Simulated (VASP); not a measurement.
# SrNb (Pmm2) in VASP: relaxation of cell and atoms with PBE

Aim: the relaxation of cell and atoms of SrNb with PBE.

All numbers are computed with VASP 6.6.1; they aren't measurements. Logs are shortened: lines on timing, memory, paths and dates and some standing lists are left out, and cuts for length are marked.

## 1. The cell of the first run

The structure is orthorhombic, space group Pmm2 (No. 25). The conventional cell has a = 2.986 Å, b = 4.581 Å, c = 3.466 Å, α = 90.00°, β = 90.00°, γ = 90.00°. Sr (site symmetry mm2) has 4 Nb at 2.83 to 2.92 Å and 4 Sr at 2.99 to 3.47 Å within 3.7 Å. Nb (site symmetry mm2) has 4 Sr at 2.83 to 2.92 Å and 4 Nb at 2.99 to 3.47 Å within 3.7 Å.

The cell was generated, and may not be a known phase.

## 2. Relaxation of cell and atoms, PBE

INCAR

```
ALGO = Normal ; EDIFF = 1E-7
EDIFFG = -0.08 ; ENCUT = 500
GGA = PE ; GGA_COMPAT = False
IBRION = 2 ; ISIF = 3
ISMEAR = 0 ; LASPH = True
LCHARG = False ; LREAL = False
LWAVE = False ; NELM = 120
NELMIN = 4 ; NSW = 36
PREC = Accurate ; SIGMA = 0.2
```

KPOINTS

```
k-points
0
Gamma
  7 4 6
```

POSCAR

```
SrNb
1.0
    2.9859038700      0.0000000000      0.0000000000
    0.0000000000      4.5813910500      0.0000000000
    0.0000000000      0.0000000000      3.4657719900
Sr Nb
1 1
Direct
    0.5000000000      0.5000000000      0.3312302100
    0.5000000000      0.0000000000      0.8091713000
```

Potentials or basis: VASP PAW PBE potentials, release 64 (Sr_sv, Nb_sv).

Run with:

```bash
$ cat potpaw_PBE.64/Sr_sv/POTCAR potpaw_PBE.64/Nb_sv/POTCAR > POTCAR
$ mpirun -np 1 vasp_std > vasp.out
```

OUTCAR:

```text
EDIFF = 1E-7
   EDIFFG = -0.08
   ENCUT = 500
   GGA = PE
   IBRION = 2
   ISIF = 3
   ISMEAR = 0
   LASPH = True
   LREAL = False
   NELM = 120
   NELMIN = 4
   NSW = 36
   PREC = Accurate

 ion  position               nearest neighbor table
   1  0.500  0.500  0.331-   2 2.83   2 2.83   2 2.92   2 2.92
   2  0.500  0.000  0.809-   1 2.83   1 2.83   1 2.92   1 2.92

  LATTYP: Found a simple orthorhombic cell.
 ALAT       =     2.9859038700
 B/A-ratio  =     1.1607111752
 C/A-ratio  =     1.5343397676

  Lattice vectors:

 A1 = (  -2.9859038700,   0.0000000000,   0.0000000000)
 A2 = (   0.0000000000,   0.0000000000,   3.4657719900)
 A3 = (   0.0000000000,   4.5813910500,   0.0000000000)

Analysis of symmetry for initial positions (statically):
=====================================================================
 Subroutine PRICEL returns:
 Original cell was already a primitive cell.

 Routine SETGRP: Setting up the symmetry group for a
 simple orthorhombic supercell.

 Subroutine GETGRP returns: Found  4 space group operations
 (whereof  4 operations were pure point group operations)
 out of a pool of  8 trial point group operations.

The static configuration has the point symmetry C_2v.

Analysis of symmetry for dynamics (positions and initial velocities):
=====================================================================
 Subroutine PRICEL returns:
 Original cell was already a primitive cell.

 Routine SETGRP: Setting up the symmetry group for a
 simple orthorhombic supercell.

 Subroutine GETGRP returns: Found  4 space group operations
 (whereof  4 operations were pure point group operations)
 out of a pool of  8 trial point group operations.

The dynamic configuration has the point symmetry C_2v.

 Subroutine INISYM returns: Found  4 space group operations
 (whereof  4 operations are pure point group operations),
 and found     1 'primitive' translations

----------------------------------------------------------------------------------------

                                     Primitive cell

  volume of cell :      47.4104

  direct lattice vectors                    reciprocal lattice vectors
     2.985903870  0.000000000  0.000000000     0.334906964  0.000000000  0.000000000
     0.000000000  4.581391050  0.000000000     0.000000000  0.218274316  0.000000000
     0.000000000  0.000000000  3.465771990     0.000000000  0.000000000  0.288536004

  length of vectors
     2.985903870  4.581391050  3.465771990     0.334906964  0.218274316  0.288536004

  position of ions in fractional coordinates (direct lattice)
     0.500000000  0.500000000  0.331230210
     0.500000000  0.000000000  0.809171300

  ion indices of the primitive-cell ions
   primitive index   ion index
                 1           1
                 2           2

----------------------------------------------------------------------------------------

 KPOINTS: k-points

Automatic generation of k-mesh.
 Grid dimensions read from file:
 generate k-points for:    7    4    6

 Generating k-lattice:

  Cartesian coordinates                     Fractional coordinates (reciprocal lattice)
     0.047843852  0.000000000  0.000000000     0.142857143  0.000000000  0.000000000
     0.000000000  0.054568579  0.000000000     0.000000000  0.250000000  0.000000000
     0.000000000  0.000000000  0.048089334     0.000000000  0.000000000  0.166666667

  Length of vectors
     0.047843852  0.054568579  0.048089334

  Shift w.r.t. Gamma in fractional coordinates (k-lattice)
     0.000000000  0.000000000  0.000000000

 Subroutine IBZKPT returns following result:
 ===========================================

 Found     48 irreducible k-points:

 Following reciprocal coordinates:
            Coordinates               Weight
  0.000000  0.000000  0.000000      1.000000
  0.142857  0.000000  0.000000      2.000000
  0.285714  0.000000  0.000000      2.000000
  0.428571  0.000000  0.000000      2.000000
  0.000000  0.250000  0.000000      2.000000
  0.142857  0.250000  0.000000      4.000000
[... 16 lines left out ...]
  0.285714  0.500000  0.166667      4.000000
  0.428571  0.500000  0.166667      4.000000
 [... further k-points ...]
   k-points           NKPTS =     48   k-points in BZ     NKDIM =     48   number of bands    NBANDS=     15
   number of dos      NEDOS =    301   number of ions     NIONS =      2
   total plane-waves  NPLWV =  24192
   dimension x,y,z NGX =    24 NGY =   36 NGZ =   28
   dimension x,y,z NGXF=    48 NGYF=   72 NGZF=   56
   ions per type =               1   1
   NGX,Y,Z   is equivalent  to a cutoff of  13.36, 13.06, 13.43 a.u.
   NGXF,Y,Z  is equivalent  to a cutoff of  26.72, 26.13, 26.86 a.u.
 SYSTEM =  unknown system
   PREC   = accura    normal or accurate (medium, high low for compatibility)
   ISTART =      0    job   : 0-new  1-cont  2-samecut
   ICHARG =      2    charge: 1-file 2-atom 10-const
   ISPIN  =      1    spin polarized calculation?
   LNONCOLLINEAR =      F non collinear calculations
   LSORBIT =      F    spin-orbit coupling
   LASPH  =      T    aspherical Exc in radial PAW
   ENCUT  =  500.0 eV  36.75 Ry    6.06 a.u.   5.44  8.35  6.32*2*pi/ulx,y,z
   NELM   =    120;   NELMIN=  4; NELMDL= -5     # of ELM steps
   EDIFF  = 0.1E-06   stopping-criterion for ELM
   LREAL  =      F    real-space projection
   EDIFFG = -.8E-01   stopping-criterion for IOM
   NSW    =     36    number of steps for IOM
   IBRION =      2    ionic relax: 0-MD 1-quasi-New 2-CG
   NFREE  =      1    steps in history (QN), initial steepest desc. (CG)
   ISIF   =      3    stress and relaxation
   ISYM   =      2    0-nonsym 1-usesym 2-fastsym
   POTIM  = 0.5000    time-step for ionic-motion
   TEBEG  =    0.0;   TEEND  =   0.0 temperature during run
   PSTRESS=    0.0 pullay stress
   NELECT =      23.0000    total number of electrons
   NUPDOWN=      -1.0000    fix difference up-down
   EMIN   =  10.00;   EMAX   =-10.00  energy-range for DOS
   EFERMI =   0.00;   METHOD = LEGACY
   ISMEAR =     0;   SIGMA  =   0.20  broadening in eV -4-tet -1-fermi 0-gaus
   EFERMI_NEDOS =   21; number of points for ismear=-14 and -15
   IALGO  =     38    algorithm
   IMIX   =      4    mixing-type and parameters
     AMIX     =   0.40;   BMIX     =  1.00
     AMIX_MAG =   1.60;   BMIX_MAG =  1.00
  volume/ion in A,a.u.               =      23.71       159.97
  Fermi-wavevector in a.u.,A,eV,Ry     =   1.286352  2.430852 22.513569  1.654701
  Thomas-Fermi vector in A             =   2.418431
   LORBIT       =      0    0 simple, 1 ext, 2 COOP (PROOUT), +10 PAW based schemes
   GGA     = PE    functional components
   LHFCALC =     F    Hartree Fock is set to
   AEXX    =    0.0000 exact exchange contribution
   IVDW    =     0    specifies the selected vdW correction
   LEPSILON=     F    determine dielectric tensor
   LRPA    =     F    only Hartree local field effects (RPA)
 conjugate gradient relaxation of ions
 non-spin polarized calculation
 Gauss-broadening in eV      SIGMA  =   0.20
  energy-cutoff  :      500.00
  volume of cell :       47.41
 maximum number of plane-waves:      1231
 NGX is ok and might be reduce to    24

--------------------------------------- Ionic step        1  -------------------------------------------

 number of electron      23.0000000 magnetization

 Free energy of the ion-electron system (eV)
  ---------------------------------------------------
  ext. energy  EPLUGINS =         0.00000000
  ---------------------------------------------------
  free energy    TOTEN  =        -8.34696944 eV

  energy without entropy =       -8.28860016  energy(sigma->0) =       -8.31778480

------------------------ aborting loop because EDIFF is reached ----------------------------------------

  FORCE on cell =-STRESS in cart. coord.  units (eV):
  Direction    XX          YY          ZZ          XY          YZ          ZX
  --------------------------------------------------------------------------------------
  -------------------------------------------------------------------------------------
  Total        0.1572314      6.8563184      1.0970702      0.0000000      0.0000000      0.0000000
  in kB        5.3134523    231.7012557     37.0742033      0.0000000      0.0000000      0.0000000
  external PRESSURE =      91.3629704 kB  Pullay stress =       0.0000000 kB
[... 89 lines left out ...]
  FREE ENERGIE OF THE ION-ELECTRON SYSTEM (eV)
  ---------------------------------------------------
  free  energy   TOTEN  =        -8.9558291251 eV

  energy  without entropy=       -8.8869256244  energy(sigma->0) =       -8.92137737

 E-fermi :   5.1762     XC(G=0):  -9.9689

 val. band max:        5.1670579798   @ k =   0.1429   0.0000   0.5000
 cond. band min:       5.1931226063   @ k =   0.4286   0.0000   0.1667
 fundamental gap:      0.0260646265
 Fermi energy:         5.1761929452

 k-point     1 :       0.0000    0.0000    0.0000
  band No.  band energies     occupation
      1     -49.7628      2.00000
      2     -30.6431      2.00000
      3     -25.8206      2.00000
      4     -25.6614      2.00000
      5     -25.3836      2.00000
      6     -12.5382      2.00000
      7     -12.1515      2.00000
      8     -11.6075      2.00000
      9       0.7298      2.00000
     10       3.2285      2.00000
     11       3.5951      2.00000
     12       5.8134      0.00001
     13       6.1444      0.00000
     14       6.3877      0.00000
     15       6.9232      0.00000
[... 397 lines left out ...]
 k-point    24 :       0.4286    0.5000    0.1667
  band No.  band energies     occupation
      1     -49.6845      2.00000
      2     -30.2666      2.00000
      3     -26.0630      2.00000
      4     -25.7323      2.00000
      5     -25.6442      2.00000
      6     -13.9144      2.00000
      7     -12.1710      2.00000
      8     -12.1069      2.00000
      9       3.6943      2.00000
     10       3.9520      2.00000
     11       5.2058      0.83440
     12       5.6201      0.00169
     13       5.9494      0.00000
     14       6.3385      0.00000
     15       7.0416      0.00000

 [... further k-points ...]

[... ionic steps 4 to 7 ...]

--------------------------------------- Ionic step        8  -------------------------------------------

 number of electron      23.0000002 magnetization

------------------------ aborting loop because EDIFF is reached ----------------------------------------

  FORCE on cell =-STRESS in cart. coord.  units (eV):
  Direction    XX          YY          ZZ          XY          YZ          ZX
  --------------------------------------------------------------------------------------
  -------------------------------------------------------------------------------------
  Total        0.4374388      0.0934194     -0.1189736      0.0000000      0.0000000      0.0000000
  in kB       13.2586443      2.8315135     -3.6060552      0.0000000      0.0000000      0.0000000
  external PRESSURE =       4.1613676 kB  Pullay stress =       0.0000000 kB
[... 57 lines left out ...]
  energy  without entropy=       -9.1697042314  energy(sigma->0) =       -9.20260954

--------------------------------------- Ionic step       10  -------------------------------------------

 number of electron      23.0000003 magnetization

 Free energy of the ion-electron system (eV)
  ---------------------------------------------------
  ext. energy  EPLUGINS =         0.00000000
  ---------------------------------------------------
  free energy    TOTEN  =        -9.23937582 eV

  energy without entropy =       -9.17316921  energy(sigma->0) =       -9.20627251

 E-fermi :   5.5955     XC(G=0): -10.2134

 val. band max:        5.5949577160   @ k =   0.1429   0.2500   0.3333
 cond. band min:       5.6051213254   @ k =   0.1429   0.0000   0.1667
 fundamental gap:      0.0101636094
 Fermi energy:         5.5954867702

 k-point     1 :       0.0000    0.0000    0.0000
  band No.  band energies     occupation
      1     -49.2096      2.00000
      2     -30.1470      2.00000
      3     -25.2930      2.00000
      4     -24.9718      2.00000
      5     -24.9052      2.00000
      6     -12.0570      2.00000
      7     -11.3604      2.00000
      8     -11.1832      2.00000
      9       1.0721      2.00000
     10       3.6089      2.00000
     11       4.0167      2.00000
     12       6.1054      0.00031
     13       6.8440      0.00000
     14       7.0798      0.00000
     15       7.2141      0.00000
[... 397 lines left out ...]
 k-point    24 :       0.4286    0.5000    0.1667
  band No.  band energies     occupation
      1     -49.1368      2.00000
      2     -29.7885      2.00000
      3     -25.4978      2.00000
      4     -25.2052      2.00000
      5     -25.0234      2.00000
      6     -13.2720      2.00000
      7     -11.7039      2.00000
      8     -11.5618      2.00000
      9       4.1550      2.00000
     10       4.3051      2.00000
     11       5.4032      1.82598
     12       6.0536      0.00120
     13       6.3869      0.00000
     14       7.0359      0.00000
     15       7.6830      0.00000

 [... further k-points ...]

------------------------ aborting loop because EDIFF is reached ----------------------------------------

  FORCE on cell =-STRESS in cart. coord.  units (eV):
  Direction    XX          YY          ZZ          XY          YZ          ZX
  --------------------------------------------------------------------------------------
  -------------------------------------------------------------------------------------
  Total       -0.0200841      0.0873891     -0.0958648      0.0000000      0.0000000      0.0000000
  in kB       -0.6036564      2.6266036     -2.8813525      0.0000000      0.0000000      0.0000000
  external PRESSURE =      -0.2861351 kB  Pullay stress =       0.0000000 kB
[... 17 lines left out ...]
  FREE ENERGIE OF THE ION-ELECTRON SYSTEM (eV)
  ---------------------------------------------------
  free  energy   TOTEN  =        -9.2393758164 eV

  energy  without entropy=       -9.1731692094  energy(sigma->0) =       -9.20627251

 reached required accuracy - stopping structural energy minimisation
```

Run time: 4 min. Hardware: 1 thread of Intel Xeon (Emerald Rapids), shared host; peak memory 0.19 GiB.

Results:

```
Free energy                           : -9.2394 eV
Relaxed volume                        : 26.65 Å³/atom
Relaxed cell                          : a = 2.968 Å, b = 5.801 Å, c = 3.096 Å, α = 90.00°, β = 90.00°, γ = 90.00°
Space group after relaxing (to 0.1 Å) : Pmmm (No. 47)
Energy gained by relaxing             : 446.2 meV/atom
Ionic steps                           : 10
Pressure after relaxing               : 0.0 GPa
Largest force after relaxing          : 0.022 eV/Å
Band gap on the k mesh                : zero (an odd number of electrons rules out a gap without spin polarisation)
```

Forces in eV/Å, atoms in the order of the input:
```
Sr   0.000  0.000 -0.022
Nb   0.000  0.000  0.022
```

Stress tensor (GPa, compression positive):
```
-0.06  0.00  0.00
 0.00  0.26  0.00
 0.00  0.00 -0.29
```

The path:
```tsv
step	energy change (eV)	largest force (eV/Å)	pressure (GPa)	volume (Å³)
1	0.0000	0.2656	9.14	47.41
2	-0.6205	0.0813	-1.63	56.93
3	-0.6089	0.0480	-4.69	62.02
4	-0.6379	0.0634	-3.22	59.31
5	-0.8293	0.0421	-2.15	56.42
6	-0.8586	0.0349	-1.46	55.20
7	-0.8622	0.0318	-1.15	54.70
8	-0.8881	0.0287	0.42	52.86
9	-0.8885	0.0281	0.68	52.58
10	-0.8924	0.0220	-0.03	53.31
```

Final structure:
```
CELL_PARAMETERS angstrom
2.96776 0.00000 0.00000
0.00000 5.80126 0.00000
0.00000 0.00000 3.09614
ATOMIC_POSITIONS crystal
Sr 0.50000 0.50000 0.32263
Nb 0.50000 0.00000 0.81778
```

Caveat: a cell axis changed by over 15 % at a fixed basis, so the end point is rough.
